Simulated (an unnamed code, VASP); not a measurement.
ZrO2: VASP beside the unnamed code

```xyz
6
Lattice="3.4570 0.0000 0.0000 0.0000 3.4570 0.0000 0.0000 0.0000 5.3462" Properties=species:S:1:pos:R:3 pbc="T T T"
Zr    0.0000    0.0000    0.0000
Zr    1.7285    1.7285    2.6731
O     0.0000    1.7285    1.6053
O     0.0000    1.7285    4.2784
O     1.7285    0.0000    3.7409
O     1.7285    0.0000    1.0678
```

Change from the starting cell: epitaxial_xy strain -4.0%.

Alike in both runs: task single point; functional r2SCAN; k mesh 8 × 8 × 6; no spin polarisation.

|  | VASP | unnamed code |
| --- | --- | --- |
| version | VASP 6.6.1 | unnamed code |
| potentials or method | VASP PAW PBE potentials, release 64 (Zr_sv, O) | plane waves, PAW |
| plane-wave cutoff (eV) | 660 | 500 |
| occupations | gaussian, width 0.01 eV | fixed |
| valence electrons in the cell | 48 | 48 |

```csv
,VASP,unnamed code,unnamed code less VASP
gap on the k mesh at the Fermi level (eV),4.88,4.89,+0.009
pressure (GPa),17.5,17.3,-0.24
"traceless stress, the component that is largest in VASP (GPa)",-17.35,-17.27,+0.080
rms of the force components (eV/Å),0.018,0.001,-0.0163
```

VASP's potentials were made for PBE, not for r2SCAN. Atom by atom the forces differ by 0.016 eV/Å (rms over components).

Cost of the runs:

|  | VASP | unnamed code |
| --- | --- | --- |
| wall time | not given | 5.2 s |
| run on | 1 core | 2 threads |
| processor | virtual AMD Turin | AMD EPYC 7R13 (Zen 3) |
| launch command | `mpirun -np 1 vasp_std > vasp.out` | `dft run input.yaml --threads 2 --pin off --max-ram 18432MiB --backend cpu --events-out ev --progress --plain --runs-dir out` |

Each time is that of a single run on a host shared with other jobs, which can slow it. A run may also have computed things that aren't shown. The unnamed code was a development build. These times show the scale of the cost.
